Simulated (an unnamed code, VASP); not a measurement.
## Ca: VASP beside the unnamed code

```
CELL_PARAMETERS angstrom
3.93775 0.00000 0.00000
0.00000 3.93775 0.00000
0.00000 0.00000 20.56882
ATOMIC_POSITIONS crystal
Ca 0.50000 0.50000 0.36463
Ca 0.00000 0.00000 0.50000
Ca 0.50000 0.50000 0.63537
```

Alike in both runs: task single point; functional r2SCAN; k mesh 9 × 9 × 1; occupations gaussian, width 0.1 eV; no spin polarisation.

|  | VASP | unnamed code |
| --- | --- | --- |
| version | VASP 6.6.1 | unnamed code |
| potentials or method | VASP PAW PBE potentials, release 64 (Ca_sv) | scalar-relativistic, plane waves, PAW |
| plane-wave cutoff (eV) | 520 | 500 |
| valence electrons in the cell | 30 | 30 |

|  | VASP | unnamed code | unnamed code less VASP |
| --- | --- | --- | --- |
| gap on the k mesh at the Fermi level (eV) | none | none | - |
| rms of the force components (eV/Å) | 0.051 | 0.041 | -0.0094 |

VASP's potentials were made for PBE, not for r2SCAN. Atom by atom the forces differ by 0.009 eV/Å (rms over components). A gap of «none» marks a metal or a gap that the smearing closes. The unnamed code's warnings: xc potential rough in thin density.

Time and hardware:

|  | VASP | unnamed code |
| --- | --- | --- |
| wall time | not given | 25 s |
| run on | 1 core | 1 thread |
| processor | Intel Xeon 6975P-C (Granite Rapids) | not recorded |
| launch command | `mpirun -np 1 vasp_std > vasp.out` | `dft run input.yaml --threads 1 --pin off --max-ram 3072MiB --backend cpu --events-out ev --progress --plain --runs-dir out` |

Each time is that of a single run on a shared host, so it is rough. A time includes anything else that the run computed. The unnamed code was a development build.
